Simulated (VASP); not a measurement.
# MnO2 (P4_2/mnm) in VASP: notebook, part 2 of 2

VASP 6.6.1. Earlier steps stand in the parts before.

**3. Single point, PBEsol, non-collinear spin, typed start**

File INCAR:

```
  PREC = Accurate
  ENCUT = 520
  EDIFF = 1E-7
  ISMEAR = -1
  SIGMA = 0.05
  LREAL = False
  LASPH = True
  NELM = 150
  ALGO = Fast
  ISIF = 2
  LWAVE = False
  LCHARG = False
  LNONCOLLINEAR = True
  MAGMOM = -0.125 0.911 1.877 -3.956 0.804 0.159 0 0 0 0 0 0 0 0 0 0 0 0
  LORBIT = 11
  LMAXMIX = 4
  GGA = PS
  NBANDS = 66
```

File KPOINTS:

```
Automatic mesh
0
Gamma
  5 5 7
```

File POSCAR:

```
MnO2
1.0
    4.4004184607      0.0000000000      0.0000000000
    0.0000000000      4.4004184607      0.0000000000
    0.0000000000      0.0000000000      2.8670779400
Mn O
2 4
Direct
    0.5000000000      0.5000000000      0.5000000000
    0.0000000000      0.0000000000      0.0000000000
    0.8049161500      0.1950838500      0.5000000000
    0.6950838500      0.6950838500      0.0000000000
    0.1950838500      0.8049161500      0.5000000000
    0.3049161500      0.3049161500      0.0000000000
```

Potentials or basis: VASP PAW PBE potentials, release 64 (Mn_pv, O).

Command:

```sh
$ cat potpaw_PBE.64/Mn_pv/POTCAR potpaw_PBE.64/O/POTCAR > POTCAR
$ mpirun -np 1 vasp_ncl > vasp.out
```

OUTCAR:

```text
PREC = Accurate
   ENCUT = 520
   EDIFF = 1E-7
   ISMEAR = -1
   LREAL = False
   LASPH = True
   NELM = 150
   ISIF = 2
   LNONCOLLINEAR = True
   LORBIT = 11
   GGA = PS

 ion  position               nearest neighbor table
   1  0.500  0.500  0.500-   4 1.88   6 1.88   4 1.88   6 1.88   5 1.90   3 1.90
   2  0.000  0.000  0.000-   3 1.88   5 1.88   3 1.88   5 1.88   4 1.90   6 1.90
   3  0.805  0.195  0.500-   2 1.88   2 1.88   1 1.90
   4  0.695  0.695  0.000-   1 1.88   1 1.88   2 1.90
   5  0.195  0.805  0.500-   2 1.88   2 1.88   1 1.90
   6  0.305  0.305  0.000-   1 1.88   1 1.88   2 1.90

  LATTYP: Found a simple tetragonal cell.
 ALAT       =     4.4004184607
 C/A-ratio  =     0.6515466576

  Lattice vectors:

 A1 = (   4.4004184607,   0.0000000000,   0.0000000000)
 A2 = (   0.0000000000,   4.4004184607,   0.0000000000)
 A3 = (   0.0000000000,   0.0000000000,   2.8670779400)

Analysis of symmetry for initial positions (statically):
=====================================================================
 Subroutine PRICEL returns:
 Original cell was already a primitive cell.

 Routine SETGRP: Setting up the symmetry group for a
 simple tetragonal supercell.

 Subroutine GETGRP returns: Found 16 space group operations
 (whereof  8 operations were pure point group operations)
 out of a pool of 16 trial point group operations.

The static configuration has the point symmetry D_2h.
 The point group associated with its full space group is D_4h.

Analysis of symmetry for dynamics (positions and initial velocities):
=====================================================================
 Subroutine PRICEL returns:
 Original cell was already a primitive cell.

 Routine SETGRP: Setting up the symmetry group for a
 simple tetragonal supercell.
[... 1750 lines left out ...]

  FORCE on cell =-STRESS in cart. coord.  units (eV):
  Direction    XX          YY          ZZ          XY          YZ          ZX
  --------------------------------------------------------------------------------------
  -------------------------------------------------------------------------------------
  Total       -1.6863345     -1.6863820     -2.3805062      0.0000596     -0.0000225     -0.0000240
  in kB      -48.6661334    -48.6675056    -68.6993219      0.0017191     -0.0006481     -0.0006938
  external PRESSURE =     -55.3443203 kB  Pullay stress =       0.0000000 kB

 VOLUME and BASIS-vectors are now :
 -----------------------------------------------------------------------------
  energy-cutoff  :      520.00
  volume of cell :       55.52
      direct lattice vectors                 reciprocal lattice vectors
     4.400418461  0.000000000  0.000000000     0.227251115  0.000000000  0.000000000
     0.000000000  4.400418461  0.000000000     0.000000000  0.227251115  0.000000000
     0.000000000  0.000000000  2.867077940     0.000000000  0.000000000  0.348787170

 POSITION                                       TOTAL-FORCE (eV/Angst)
 -----------------------------------------------------------------------------------
      2.20021      2.20021      1.43354         0.000000      0.000000      0.000000
      0.00000      0.00000      0.00000         0.000000      0.000000      0.000000
      3.54197      0.85845      1.43354        -0.060859      0.060927     -0.000018
      3.05866      3.05866      0.00000         0.060890      0.060884      0.000004
      0.85845      3.54197      1.43354         0.060859     -0.060927      0.000018
      1.34176      1.34176      0.00000        -0.060890     -0.060884     -0.000004
 -----------------------------------------------------------------------------------
    total drift:                                0.000000      0.000000      0.000000

  FREE ENERGIE OF THE ION-ELECTRON SYSTEM (eV)
  ---------------------------------------------------
  free  energy   TOTEN  =       -50.5901652054 eV

  energy  without entropy=      -50.5786438230  energy(sigma->0) =      -50.58440451

 total charge

# of ion       s       p       d       tot
------------------------------------------
    1        0.358   6.475   4.933  11.766
    2        0.358   6.475   4.933  11.766
    3        1.564   3.437   0.000   5.001
    4        1.564   3.437   0.000   5.001
    5        1.564   3.437   0.000   5.001
    6        1.564   3.437   0.000   5.001
--------------------------------------------------
tot          6.973  26.696   9.866  43.535

 magnetization (x)

# of ion       s       p       d       tot
------------------------------------------
    1        0.009   0.015   1.784   1.807
    2       -0.009  -0.015  -1.784  -1.808
    3       -0.000  -0.034   0.000  -0.034
    4        0.000   0.034   0.000   0.034
    5       -0.000  -0.034   0.000  -0.034
    6        0.000   0.034   0.000   0.034
--------------------------------------------------
tot          0.000   0.000  -0.000   0.000

 magnetization (y)

# of ion       s       p       d       tot
------------------------------------------
    1        0.002   0.004   0.430   0.436
    2       -0.002  -0.004  -0.430  -0.436
    3       -0.000  -0.008   0.000  -0.008
    4        0.000   0.008   0.000   0.008
    5       -0.000  -0.008   0.000  -0.008
    6        0.000   0.008   0.000   0.008
--------------------------------------------------
tot         -0.000  -0.000  -0.001  -0.001

 magnetization (z)

# of ion       s       p       d       tot
------------------------------------------
    1        0.008   0.013   1.603   1.624
    2       -0.008  -0.013  -1.603  -1.624
    3       -0.000  -0.030   0.000  -0.031
    4        0.000   0.030   0.000   0.031
    5       -0.000  -0.030   0.000  -0.031
    6        0.000   0.030   0.000   0.031
--------------------------------------------------
tot          0.000   0.000   0.000   0.000
```

OSZICAR:

```text
N       E                     dE             d eps       ncg     rms          rms(c)
DAV:   1     0.715714827948E+03    0.71571E+03   -0.26829E+04 11976   0.185E+03
DAV:   2     0.298699070487E+02   -0.68584E+03   -0.62603E+03 12260   0.557E+02
[... 48 lines left out ...]
RMM:  51    -0.505901658783E+02    0.21310E-06   -0.11700E-05 15167   0.247E-02    0.308E-03
RMM:  52    -0.505901655900E+02    0.28836E-06   -0.10792E-05 15094   0.238E-02    0.253E-03
RMM:  53    -0.505901657119E+02   -0.12191E-06   -0.91211E-06 16003   0.220E-02    0.336E-03
RMM:  54    -0.505901654239E+02    0.28799E-06   -0.65738E-06 14775   0.188E-02    0.202E-03
RMM:  55    -0.505901652350E+02    0.18883E-06   -0.19204E-06 10981   0.104E-02    0.187E-03
RMM:  56    -0.505901652054E+02    0.29600E-07   -0.49857E-07 10161   0.559E-03
   1 F= -.50590165E+02 E0= -.50584405E+02  d E =-.115214E-01  mag=    -0.0001    -0.0006     0.0004
```

stdout:

```text
POSCAR found type information on POSCAR MnO
 POSCAR found :  2 types and       6 ions
 scaLAPACK will be used
 -----------------------------------------------------------------------------
|                                                                             |
|                                                                             |
|     You enforced a specific xc type in the INCAR file but a different       |
|     I HOPE YOU KNOW WHAT YOU ARE DOING!                                     |
|                                                                             |
 -----------------------------------------------------------------------------

 LDA part: xc-table for (Slater+PW92), standard interpolation
 POSCAR, INCAR and KPOINTS ok, starting setup
 FFT: planning ... GRIDC
 FFT: planning ... GRID_SOFT
 FFT: planning ... GRID
 WAVECAR not read
 entering main loop
WARNING in EDDRMM: call to ZHEGV failed, returncode =   8  4     24
WARNING in EDDRMM: call to ZHEGV failed, returncode =   8  4     23
WARNING in EDDRMM: call to ZHEGV failed, returncode =   8  4     25
```

Run time: 56 min. Hardware: 1 thread of Oxide Virtual Turin-like, shared host; peak memory 0.56 GiB.

What came out:

```yaml
Free_energy: -50.5902 eV
Pressure: -5.5 GPa
Largest_force: 0.086 eV/Å
Band_gap_on_the_k_mesh: zero (bands 50 and 51 overlap by 0.36 eV)
Net_moment: 0.00 μB per cell
Valence_electrons_inside_the_program's_atomic_spheres: Mn 11.77; O 5.00
```

Forces on the atoms (eV/Å):
```
Mn   0.000  0.000  0.000
Mn   0.000  0.000  0.000
O   -0.061  0.061  0.000
O    0.061  0.061  0.000
O    0.061 -0.061  0.000
O   -0.061 -0.061  0.000
```

Moments on the atoms (μB; x, y, z):
```
Mn   1.81  0.44  1.62
Mn  -1.81 -0.44 -1.62
O   -0.03 -0.01 -0.03
O    0.03  0.01  0.03
O   -0.03 -0.01 -0.03
O    0.03  0.01  0.03
```

Caveat: the cell stands under tension; the PAW data sets were made with another functional, which shifts forces and pressure a little; semilocal functionals often make such compounds metallic where correlation or magnetic order opens a gap, which also shifts bond lengths. With open d or f shells a metallic result of PBEsol can be an artefact of self-interaction; +U or a hybrid may open a gap.

**4. Single point, PBE, collinear spin, ferromagnetic start**

This run uses another cell than the first one, of 9.41 Å³/atom.

File INCAR:

```
PREC     = Accurate       # precision mode
ENCUT    = 600            # plane-wave cutoff, eV
EDIFF    = 1E-6           # SCF threshold, eV
ISMEAR   = -1             # smearing method
SIGMA    = 0.05           # smearing width, eV
LREAL    = False          # projectors in reciprocal space
LASPH    = True           # aspherical terms in the spheres
NELM     = 200            # most SCF steps
ALGO     = Normal         # electronic algorithm
ISIF     = 2              # what is computed and relaxed
LWAVE    = False          # write WAVECAR
LCHARG   = False          # write CHGCAR
ISPIN    = 2              # spin polarisation
MAGMOM   = 4 4 0 0 0 0    # initial moments
LORBIT   = 11             # projections on sites
LMAXMIX  = 4              # l up to which the mixer works
GGA      = PE             # functional
NBANDS   = 38             # bands
GGA_COMPAT= False
```

KPOINTS is that of step 3.

File POSCAR:

```
MnO2
1.0
    4.4348487025      0.0000000000      0.0000000000
    0.0000000000      4.4348487025      0.0000000000
    0.0000000000      0.0000000000      2.8711604933
Mn O
2 4
Direct
    0.5000000000      0.5000000000      0.5000000000
    0.0000000000      0.0000000000      0.0000000000
    0.8052168892      0.1947831108      0.5000000000
    0.6947831108      0.6947831108      0.0000000000
    0.1947831108      0.8052168892      0.5000000000
    0.3052168892      0.3052168892      0.0000000000
```

Command:

```sh
$ cat potpaw_PBE.64/Mn_pv/POTCAR potpaw_PBE.64/O/POTCAR > POTCAR
$ mpirun -np 1 vasp_std > vasp.out
```

Wall time 1.8 min (1 thread of Oxide Virtual Turin-like, shared host); peak memory 0.22 GiB.

The run converged. Its results:

| Quantity | Value |
| --- | --- |
| Free energy | -47.7248 eV |
| Pressure | 2.6 GPa |
| Largest force | 0.031 eV/Å |
| Band gap on the k mesh | zero (filled and empty bands overlap) |
| Net moment | 5.99 μB per cell |
| Site moments | Mn +2.70; O +0.09 μB |
| Valence electrons inside the program's atomic spheres | Mn 11.69; O 5.02 |

Forces on the atoms (eV/Å):
```
Mn   0.000  0.000  0.000
Mn   0.000  0.000  0.000
O   -0.022  0.022  0.000
O    0.022  0.022  0.000
O    0.022 -0.022  0.000
O   -0.022 -0.022  0.000
```

Stress tensor (GPa, compression positive):
```
2.53 0.00 0.00
0.00 2.53 0.00
0.00 0.00 2.79
```

Levels at points of the mesh, in eV from the Fermi level:
Spin up:
| k point | band 24 | band 25 | band 26 | band 27 | band 28 | band 29 | band 30 | band 31 | band 32 | band 33 |
| --- | --- | --- | --- | --- | --- | --- | --- | --- | --- | --- |
| (0.00, 0.00, 0.00) | -1.70 | -1.26 | -1.26 | -0.69 | -0.26 | -0.21 | 2.68 | 2.68 | 3.34 | 7.50 |
Spin down:
| k point | band 19 | band 20 | band 21 | band 22 | band 23 | band 24 | band 25 | band 26 |
| --- | --- | --- | --- | --- | --- | --- | --- | --- |
| (0.00, 0.00, 0.00) | -1.66 | -0.96 | -0.96 | -0.40 | 0.09 | 0.39 | 0.55 | 0.55 |

Caveat: semilocal functionals often make such compounds metallic where correlation or magnetic order opens a gap, which also shifts bond lengths; the run started ferromagnetic, and an antiferromagnetic order may lie lower in energy. With open d or f shells a metallic result of PBE can be an artefact of self-interaction; +U or a hybrid may open a gap.

**5. Relaxation of cell and atoms, PBE, collinear spin, ferromagnetic start, target pressure 2 GPa, at which the enthalpy is minimised**

File INCAR:

```
ALGO     = Normal         # electronic algorithm
EDIFF    = 1E-7           # SCF threshold, eV
EDIFFG   = -0.01          # ionic threshold
ENCUT    = 600            # plane-wave cutoff, eV
GGA      = PE             # functional
GGA_COMPAT= F            
IBRION   = 2              # ionic algorithm
ISIF     = 3              # what is computed and relaxed
ISMEAR   = -1             # smearing method
ISPIN    = 2              # spin polarisation
LASPH    = T              # aspherical terms in the spheres
LCHARG   = F              # write CHGCAR
LMAXMIX  = 4              # l up to which the mixer works
LORBIT   = 11             # projections on sites
LREAL    = F              # projectors in reciprocal space
LWAVE    = F              # write WAVECAR
MAGMOM   = 4 4 0 0 0 0    # initial moments
NELM     = 200            # most SCF steps
NELMIN   = 4            
NSW      = 60             # ionic steps
PREC     = Accurate       # precision mode
PSTRESS  = 20.0         
SIGMA    = 0.05           # smearing width, eV
```

File KPOINTS:

```
k-points
0
Gamma
  5 5 7
```

File POSCAR:

```
MnO2
1.0
    4.4004184607      0.0000000000      0.0000000000
    0.0000000000      4.4004184607      0.0000000000
    0.0000000000      0.0000000000      2.8670779400
Mn O
2 4
Direct
    0.5000000000      0.5000000000      0.5000000000
    0.0000000000      0.0000000000      0.0000000000
    0.8049161500      0.1950838500      0.5000000000
    0.6950838500      0.6950838500      0.0000000000
    0.1950838500      0.8049161500      0.5000000000
    0.3049161500      0.3049161500      0.0000000000
```

Command:

```sh
$ cat potpaw_PBE.64/Mn_pv/POTCAR potpaw_PBE.64/O/POTCAR > POTCAR
$ mpirun -np 1 vasp_std > vasp.out
```

Run time: 7.3 min. Hardware: 1 thread of Oxide Virtual Turin-like, shared host; peak memory 0.22 GiB.

Results (log left out):

* Free energy: -47.7239 eV
* Relaxed volume: 9.44 Å³/atom
* Relaxed cell: a = 4.438 Å, b = 4.438 Å, c = 2.875 Å, α = 90.00°, β = 90.00°, γ = 90.00°
* Space group after relaxing (to 0.1 Å): P4_2/mnm (No. 136)
* Energy change on relaxing (the run minimises the enthalpy): -5.0 meV/atom
* Ionic steps: 6
* Pressure after relaxing: 2.0 GPa
* Largest force after relaxing: 0.007 eV/Å
* Band gap on the k mesh: zero (filled and empty bands overlap)
* Net moment: 5.99 μB per cell
* Site moments: Mn +2.70; O +0.09 μB
* Valence electrons inside the program's atomic spheres: Mn 11.68; O 5.02

Forces in eV/Å, atoms in the order of the input:
```
Mn   0.000  0.000  0.000
Mn   0.000  0.000  0.000
O   -0.005  0.005  0.000
O    0.005  0.005  0.000
O    0.005 -0.005  0.000
O   -0.005 -0.005  0.000
```

Stress tensor (GPa, compression positive):
```
2.04 0.00 0.00
0.00 2.04 0.00
0.00 0.00 1.96
```

The path:
```tsv
step	energy change (eV)	largest force (eV/Å)	pressure (GPa)	volume (Å³)
1	0.0000	0.0284	6.74	55.52
2	-0.0255	0.1612	-2.76	57.74
3	-0.0286	0.0658	1.96	56.57
4	-0.0304	0.0157	1.98	56.63
5	-0.0304	0.0190	1.96	56.63
6	-0.0303	0.0068	2.01	56.62
```

Final structure:
```cif
data_structure
_symmetry_space_group_name_H-M 'P 1'
_symmetry_Int_Tables_number 1
_cell_length_a 4.4381
_cell_length_b 4.4381
_cell_length_c 2.8747
_cell_angle_alpha 90.000
_cell_angle_beta 90.000
_cell_angle_gamma 90.000
_cell_volume 56.62
loop_
_atom_site_label
_atom_site_type_symbol
_atom_site_fract_x
_atom_site_fract_y
_atom_site_fract_z
_atom_site_occupancy
Mn1 Mn 0.50000 0.50000 0.50000 1
Mn2 Mn 0.00000 0.00000 0.00000 1
O1 O 0.80516 0.19484 0.50000 1
O2 O 0.69484 0.69484 0.00000 1
O3 O 0.19484 0.80516 0.50000 1
O4 O 0.30516 0.30516 0.00000 1
```

Levels at points of the mesh, in eV from the Fermi level:
Spin up:
```
           k point  band 25  band 26  band 27  band 28  band 29  band 30  band 31  band 32
(0.00, 0.00, 0.00)    -1.25    -1.25    -0.68    -0.26    -0.21     2.66     2.66     3.33
```
Spin down:
```tsv
k point	band 20	band 21	band 22	band 23	band 24	band 25
(0.00, 0.00, 0.00)	-0.95	-0.95	-0.39	0.09	0.40	0.56
```

Caveat: the cell is relaxed towards a set pressure, so the run minimises the enthalpy, not the energy; semilocal functionals often make such compounds metallic where correlation or magnetic order opens a gap, which also shifts bond lengths; the run started ferromagnetic, and an antiferromagnetic order may lie lower in energy. With open d or f shells a metallic result of PBE can be an artefact of self-interaction; +U or a hybrid may open a gap.

**6. The runs side by side**

| task | level | cell | k mesh | cutoff (eV) | gap on the mesh (eV) | pressure (GPa) | moment (μB) | largest force (eV/Å) |
| --- | --- | --- | --- | --- | --- | --- | --- | --- |
| single point | PBEsol | a = 4.400, b = 4.400, c = 2.867 Å, 6 atoms, atomic positions A | 6 × 6 × 9 | 520 | none | -2.2 | 5.97 | 0.04 |
| single point | PBE | a = 4.435, b = 4.435, c = 2.871 Å, 6 atoms, atomic positions B | 5 × 5 × 7 | 600 | none | 2.6 | 5.99 | 0.03 |
| relaxation of cell and atoms | PBE | relaxed to 2 GPa from a = 4.400, b = 4.400, c = 2.867 Å, 6 atoms, atomic positions A | 5 × 5 × 7 | 600 | none | 2.0 | 5.99 | 0.01 |

Alike in all rows: potentials or basis VASP PAW PBE potentials, release 64 (Mn_pv, O); spin collinear, ferromagnetic start; smearing fermi-dirac 0.05 eV.

Caveats: semilocal functionals often make such compounds metallic where correlation or magnetic order opens a gap, which also shifts bond lengths; the run started ferromagnetic, and an antiferromagnetic order may lie lower in energy; the PAW data sets were made with another functional, which shifts forces and pressure a little (at least some runs); the cell is relaxed towards a set pressure, so the run minimises the enthalpy, not the energy (at least some runs).

Total energies depend on the potentials used, so only differences within one code and one set of settings carry meaning.
